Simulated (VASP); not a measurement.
# K3RuO3 (Cmcm) in VASP: single point with PBE

Aim: the single point of K3RuO3 with PBE.

Everything below comes from runs of VASP 6.6.1. Logs are shortened: lines on timing, memory, paths and dates and some standing lists are left out, and cuts for length are marked.

### 1 The cell of the first run

Symmetry: Cmcm, No. 63, orthorhombic system. Conventional cell: a = 9.288 Å, b = 11.174 Å, c = 5.580 Å, α = 90.00°, β = 90.00°, γ = 90.00°. K (site symmetry m2m) has 5 O at 2.69 to 2.99 Å and 2 Ru at 3.53 Å and 6 K at 3.64 to 3.69 Å within 3.7 Å. Within 4.0 Å of K (site symmetry m) lie 5 O at 2.73 to 3.00 Å and 4 Ru at 3.43 to 3.99 Å and 7 K at 3.64 to 3.90 Å. Within 2.4 Å of Ru (site symmetry m2m) lie 3 O at 1.82 to 1.89 Å. Within 2.5 Å of O (site symmetry m2m) lie 1 Ru at 1.89 Å. Within 2.4 Å of O (site symmetry m) lie 1 Ru at 1.82 Å.

### 2 Single point, PBE, collinear spin, ferromagnetic start

Contents of INCAR:

```
  PREC = Accurate
  ENCUT = 520
  EDIFF = 1E-7
  ISMEAR = 0
  SIGMA = 0.1
  LREAL = False
  LASPH = True
  NELM = 150
  ALGO = Normal
  ISIF = 2
  LWAVE = False
  LCHARG = False
  ISPIN = 2
  MAGMOM = 0 0 0 0 0 0 0.51 0.51 0 0.14 0.14 0 0.14 0.14
  LORBIT = 11
  LMAXMIX = 4
  GGA = PE
  NBANDS = 76
```

Contents of KPOINTS:

```
Automatic mesh
0
Gamma
  4 2 2
```

Contents of POSCAR:

```
K3RuO3
1.0
    0.0000000000      0.0000000000      5.5798338115
    4.6438424626     -5.5869497477      0.0000000000
    4.6438424626      5.5869497477      0.0000000000
K Ru O
6 2 6
Direct
    0.2500000000      0.6076911055      0.3923088945
    0.7500000000      0.3923088945      0.6076911055
    0.7500000000      0.3219317863      0.0910427355
    0.2500000000      0.0910427355      0.3219317863
    0.2500000000      0.6780682137      0.9089572645
    0.7500000000      0.9089572645      0.6780682137
    0.2500000000      0.1981823566      0.8018176434
    0.7500000000      0.8018176434      0.1981823566
    0.2500000000      0.3670763837      0.6329236163
    0.2500000000      0.3124056374      0.0461865062
    0.2500000000      0.9538134938      0.6875943626
    0.7500000000      0.6329236163      0.3670763837
    0.7500000000      0.6875943626      0.9538134938
    0.7500000000      0.0461865062      0.3124056374
```

Potentials or basis: VASP PAW PBE potentials, release 64 (K_sv, Ru_pv, O).

On the command line:

```
> cat potpaw_PBE.64/K_sv/POTCAR potpaw_PBE.64/Ru_pv/POTCAR potpaw_PBE.64/O/POTCAR > POTCAR
> mpirun -np 1 vasp_std > vasp.out
```

OUTCAR:

```text
PREC = Accurate
   ENCUT = 520
   EDIFF = 1E-7
   ISMEAR = 0
   LREAL = False
   LASPH = True
   NELM = 150
   ISIF = 2
   ISPIN = 2
   LORBIT = 11
   GGA = PE

 ion  position               nearest neighbor table
   1  0.250  0.608  0.392-   9 2.69  12 2.80  12 2.80   8 3.53   8 3.53   5 3.64   4 3.64   2 3.68
                             2 3.68   4 3.69   5 3.69
   2  0.750  0.392  0.608-  12 2.69   9 2.80   9 2.80   7 3.53   7 3.53   6 3.64   3 3.64   1 3.68
                             1 3.68   3 3.69   6 3.69
   3  0.750  0.322  0.091-  12 2.73  14 2.79  10 2.81  10 2.81   8 3.43   7 3.51   7 3.51   2 3.64
                             2 3.69   4 3.80   4 3.80
   4  0.250  0.091  0.322-   9 2.73  10 2.79  14 2.81  14 2.81   7 3.43   8 3.51   8 3.51   1 3.64
                             1 3.69   3 3.80   3 3.80
   5  0.250  0.678  0.909-   9 2.73  11 2.79  13 2.81  13 2.81   7 3.43   8 3.51   8 3.51   1 3.64
                             1 3.69   6 3.80   6 3.80
   6  0.750  0.909  0.678-  12 2.73  13 2.79  11 2.81  11 2.81   8 3.43   7 3.51   7 3.51   2 3.64
                             2 3.69   5 3.80   5 3.80
   7  0.250  0.198  0.802-  10 1.82  11 1.82   9 1.89   5 3.43   4 3.43   6 3.51   3 3.51   3 3.51
                             6 3.51   2 3.53   2 3.53
   8  0.750  0.802  0.198-  13 1.82  14 1.82  12 1.89   6 3.43   3 3.43   4 3.51   5 3.51   4 3.51
                             5 3.51   1 3.53   1 3.53
   9  0.250  0.367  0.633-   7 1.89   1 2.69   5 2.73   4 2.73   2 2.80   2 2.80
  10  0.250  0.312  0.046-   7 1.82   4 2.79   3 2.81   3 2.81
  11  0.250  0.954  0.688-   7 1.82   5 2.79   6 2.81   6 2.81
  12  0.750  0.633  0.367-   8 1.89   2 2.69   6 2.73   3 2.73   1 2.80   1 2.80
  13  0.750  0.688  0.954-   8 1.82   6 2.79   5 2.81   5 2.81
  14  0.750  0.046  0.312-   8 1.82   3 2.79   4 2.81   4 2.81

  LATTYP: Found a base centered orthorhombic cell.
 ALAT       =     9.2876849252
 B/A-ratio  =     1.2030877000
 C/A-ratio  =     0.6007776810

  Lattice vectors:

 A1 = (   4.6438424626,  -5.5869497477,   0.0000000000)
 A2 = (   4.6438424626,   5.5869497477,   0.0000000000)
 A3 = (   0.0000000000,   0.0000000000,   5.5798338115)

Analysis of symmetry for initial positions (statically):
=====================================================================
 Subroutine PRICEL returns:
 Original cell was already a primitive cell.

 Routine SETGRP: Setting up the symmetry group for a
 base centered orthorhombic supercell.

 Subroutine GETGRP returns: Found  8 space group operations
 (whereof  4 operations were pure point group operations)
 out of a pool of  8 trial point group operations.

The static configuration has the point symmetry C_2h.
 The point group associated with its full space group is D_2h.

Analysis of symmetry for dynamics (positions and initial velocities):
=====================================================================
 Subroutine PRICEL returns:
 Original cell was already a primitive cell.

 Routine SETGRP: Setting up the symmetry group for a
 base centered orthorhombic supercell.

 Subroutine GETGRP returns: Found  8 space group operations
 (whereof  4 operations were pure point group operations)
 out of a pool of  8 trial point group operations.

The dynamic configuration has the point symmetry C_2h.
 The point group associated with its full space group is D_2h.

Analysis of structural, dynamic, and magnetic symmetry:
=====================================================================
 Subroutine PRICEL returns:
 Original cell was already a primitive cell.

 Routine SETGRP: Setting up the symmetry group for a
 base centered orthorhombic supercell.

 Subroutine GETGRP returns: Found  8 space group operations
 (whereof  4 operations were pure point group operations)
 out of a pool of  8 trial point group operations.

The overall configuration has the point symmetry C_2h.
 The point group associated with its full space group is D_2h.

 Subroutine INISYM returns: Found  8 space group operations
 (whereof  4 operations are pure point group operations),
 and found     1 'primitive' translations

----------------------------------------------------------------------------------------

                                     Primitive cell

  volume of cell :     289.5366

  direct lattice vectors                    reciprocal lattice vectors
     0.000000000  0.000000000  5.579833812     0.000000000  0.000000000  0.179216807
     4.643842463 -5.586949748  0.000000000     0.107669458 -0.089494272  0.000000000
     4.643842463  5.586949748  0.000000000     0.107669458  0.089494272  0.000000000

  length of vectors
     5.579833812  7.264934983  7.264934983     0.179216807  0.140006917  0.140006917

  position of ions in fractional coordinates (direct lattice)
[... 70 lines left out ...]
   number of dos      NEDOS =    301   number of ions     NIONS =     14
   total plane-waves  NPLWV = 122472
   dimension x,y,z NGX =    42 NGY =   54 NGZ =   54
   dimension x,y,z NGXF=    84 NGYF=  108 NGZF=  108
   ions per type =               6   2   6
   NGX,Y,Z   is equivalent  to a cutoff of  12.51, 12.36, 12.36 a.u.
   NGXF,Y,Z  is equivalent  to a cutoff of  25.03, 24.71, 24.71 a.u.
 SYSTEM =  unknown system
   PREC   = accura    normal or accurate (medium, high low for compatibility)
   ISTART =      0    job   : 0-new  1-cont  2-samecut
   ICHARG =      2    charge: 1-file 2-atom 10-const
   ISPIN  =      2    spin polarized calculation?
   LNONCOLLINEAR =      F non collinear calculations
   LSORBIT =      F    spin-orbit coupling
   LASPH  =      T    aspherical Exc in radial PAW
   ENCUT  =  520.0 eV  38.22 Ry    6.18 a.u.  10.37 13.51 13.51*2*pi/ulx,y,z
   NELM   =    150;   NELMIN=  2; NELMDL= -5     # of ELM steps
   EDIFF  = 0.1E-06   stopping-criterion for ELM
   LREAL  =      F    real-space projection
   EDIFFG = 0.1E-05   stopping-criterion for IOM
   NSW    =      0    number of steps for IOM
   IBRION =     -1    ionic relax: 0-MD 1-quasi-New 2-CG
   NFREE  =      0    steps in history (QN), initial steepest desc. (CG)
   ISIF   =      2    stress and relaxation
   ISYM   =      2    0-nonsym 1-usesym 2-fastsym
   POTIM  = 0.5000    time-step for ionic-motion
   TEBEG  =    0.0;   TEEND  =   0.0 temperature during run
   PSTRESS=    0.0 pullay stress
   NELECT =     118.0000    total number of electrons
   NUPDOWN=      -1.0000    fix difference up-down
   EMIN   =  10.00;   EMAX   =-10.00  energy-range for DOS
   EFERMI =   0.00;   METHOD = LEGACY
   ISMEAR =     0;   SIGMA  =   0.10  broadening in eV -4-tet -1-fermi 0-gaus
   EFERMI_NEDOS =   21; number of points for ismear=-14 and -15
   IALGO  =     38    algorithm
   IMIX   =      4    mixing-type and parameters
     AMIX     =   0.40;   BMIX     =  1.00
     AMIX_MAG =   1.60;   BMIX_MAG =  1.00
  volume/ion in A,a.u.               =      20.68       139.56
  Fermi-wavevector in a.u.,A,eV,Ry     =   1.213764  2.293682 20.044424  1.473224
  Thomas-Fermi vector in A             =   2.349206
   LORBIT       =     11    0 simple, 1 ext, 2 COOP (PROOUT), +10 PAW based schemes
   GGA     = PE    functional components
   LHFCALC =     F    Hartree Fock is set to
   AEXX    =    0.0000 exact exchange contribution
   IVDW    =     0    specifies the selected vdW correction
   LEPSILON=     F    determine dielectric tensor
   LRPA    =     F    only Hartree local field effects (RPA)
 spin polarized calculation
 Gauss-broadening in eV      SIGMA  =   0.10
  energy-cutoff  :      520.00
  volume of cell :      289.54
 maximum number of plane-waves:      7836
 NGX is ok and might be reduce to    42

 number of electron     117.9999982 magnetization       1.9999901

 Free energy of the ion-electron system (eV)
  ---------------------------------------------------
  ext. energy  EPLUGINS =         0.00000000
  ---------------------------------------------------
  free energy    TOTEN  =       -71.59659803 eV

  energy without entropy =      -71.59621212  energy(sigma->0) =      -71.59640508

 E-fermi :   2.7438     XC(G=0):  -8.6364

 val. band max:        2.5771575312   @ k =   0.0000   0.0000   0.0000
 cond. band min:       2.9242508733   @ k =   0.0000   0.0000   0.0000
 fundamental gap:      0.3470933421
 Fermi energy:         2.7438347123

 spin component 1

 k-point     1 :       0.0000    0.0000    0.0000
  band No.  band energies     occupation
      1     -42.2329      1.00000
      2     -42.2329      1.00000
      3     -41.3838      1.00000
      4     -41.3837      1.00000
      5     -40.4779      1.00000
      6     -40.4779      1.00000
[... 655 lines left out ...]
     70       6.8865      0.00000
     71       7.2620      0.00000
 Fermi energy:         2.7438347123

 spin component 2

 k-point     1 :       0.0000    0.0000    0.0000
  band No.  band energies     occupation
      1     -41.5278      1.00000
      2     -41.5278      1.00000
      3     -41.1539      1.00000
      4     -41.1539      1.00000
      5     -39.7599      1.00000
      6     -39.7599      1.00000
[... 655 lines left out ...]
     70       6.9391      0.00000
     71       7.3570      0.00000
 [bands above 71 left out]

------------------------ aborting loop because EDIFF is reached ----------------------------------------

  FORCE on cell =-STRESS in cart. coord.  units (eV):
  Direction    XX          YY          ZZ          XY          YZ          ZX
  --------------------------------------------------------------------------------------
  -------------------------------------------------------------------------------------
  Total        0.4607967      0.3003517      0.0999677      0.0000000      0.0000000      0.0000000
  in kB        2.5498605      1.6620237      0.5531803      0.0000000      0.0000000      0.0000000
  external PRESSURE =       1.5883548 kB  Pullay stress =       0.0000000 kB

 VOLUME and BASIS-vectors are now :
 -----------------------------------------------------------------------------
  energy-cutoff  :      520.00
  volume of cell :      289.54
      direct lattice vectors                 reciprocal lattice vectors
     0.000000000  0.000000000  5.579833812     0.000000000  0.000000000  0.179216807
     4.643842463 -5.586949748  0.000000000     0.107669458 -0.089494272  0.000000000
     4.643842463  5.586949748  0.000000000     0.107669458  0.089494272  0.000000000

 POSITION                                       TOTAL-FORCE (eV/Angst)
 -----------------------------------------------------------------------------------
      4.64384     -1.20333      1.39496         0.000000     -0.005043     -0.000000
      4.64384      1.20333      4.18488         0.000000      0.005043     -0.000000
      1.91779     -1.28997      4.18488        -0.007135      0.001147     -0.000000
      1.91779      1.28997      1.39496        -0.007135     -0.001147     -0.000000
      7.36990      1.28997      1.39496         0.007135     -0.001147     -0.000000
      7.36990     -1.28997      4.18488         0.007135      0.001147     -0.000000
      4.64384      3.37248      1.39496         0.000000      0.016567      0.000000
      4.64384     -3.37248      4.18488         0.000000     -0.016567     -0.000000
      4.64384      1.48528      1.39496         0.000000     -0.049157     -0.000000
      1.66525     -1.48735      1.39496         0.065360      0.020764     -0.000000
      7.62244     -1.48735      1.39496        -0.065360      0.020764     -0.000000
      4.64384     -1.48528      4.18488         0.000000      0.049157      0.000000
      7.62244      1.48735      4.18488        -0.065360     -0.020764      0.000000
      1.66525      1.48735      4.18488         0.065360     -0.020764      0.000000
 -----------------------------------------------------------------------------------
    total drift:                               -0.000000     -0.000000      0.000000

  FREE ENERGIE OF THE ION-ELECTRON SYSTEM (eV)
  ---------------------------------------------------
  free  energy   TOTEN  =       -71.5965980349 eV

  energy  without entropy=      -71.5962121225  energy(sigma->0) =      -71.59640508

 total charge

# of ion       s       p       d       tot
------------------------------------------
    1        1.960   5.582   0.037   7.579
    2        1.960   5.582   0.037   7.579
    3        1.960   5.585   0.038   7.583
    4        1.960   5.585   0.038   7.583
    5        1.960   5.585   0.038   7.583
    6        1.960   5.585   0.038   7.583
    7        0.495   6.293   5.959  12.748
    8        0.495   6.293   5.959  12.748
    9        1.564   3.383   0.000   4.947
   10        1.572   3.380   0.000   4.952
   11        1.572   3.380   0.000   4.952
   12        1.564   3.383   0.000   4.947
   13        1.572   3.380   0.000   4.952
   14        1.572   3.380   0.000   4.952
--------------------------------------------------
tot         22.169  66.376  12.144 100.689

 magnetization (x)

# of ion       s       p       d       tot
------------------------------------------
    1       -0.000  -0.000  -0.000  -0.001
    2       -0.000  -0.000  -0.000  -0.001
    3       -0.000   0.000   0.001   0.001
    4       -0.000   0.000   0.001   0.001
    5       -0.000   0.000   0.001   0.001
    6       -0.000   0.000   0.001   0.001
    7       -0.002   0.001   0.678   0.678
    8       -0.002   0.001   0.678   0.678
    9       -0.000  -0.019   0.000  -0.019
   10        0.002   0.122   0.000   0.123
   11        0.002   0.122   0.000   0.123
   12       -0.000  -0.019   0.000  -0.019
   13        0.002   0.122   0.000   0.123
   14        0.002   0.122   0.000   0.123
--------------------------------------------------
tot          0.001   0.450   1.360   1.811
```

Wall time 16 min (1 thread of Intel Xeon 8481C, shared host); peak memory 0.59 GiB.

What came out:

```yaml
Free_energy: -71.5966 eV
Pressure: 0.2 GPa
Largest_force: 0.069 eV/Å
Band_gap_on_the_k_mesh: 0.35 eV
Net_moment: 2.00 μB per cell
Site_moments: K -0.00, +0.00 (each value once); Ru +0.68; O -0.02, +0.12 (each value once) μB
Valence_electrons_inside_the_program's_atomic_spheres: K 7.58; Ru 12.75; O 4.95
```

Forces in eV/Å, atoms in the order of the input:
```
K    0.000 -0.005  0.000
K    0.000  0.005  0.000
K   -0.007  0.001  0.000
K   -0.007 -0.001  0.000
K    0.007 -0.001  0.000
K    0.007  0.001  0.000
Ru   0.000  0.017  0.000
Ru   0.000 -0.017  0.000
O    0.000 -0.049  0.000
O    0.065  0.021  0.000
O   -0.065  0.021  0.000
O    0.000  0.049  0.000
O   -0.065 -0.021  0.000
O    0.065 -0.021  0.000
```

Caveat: the k points lie up to 0.44 Å⁻¹ apart. A k mesh can miss the band edges.
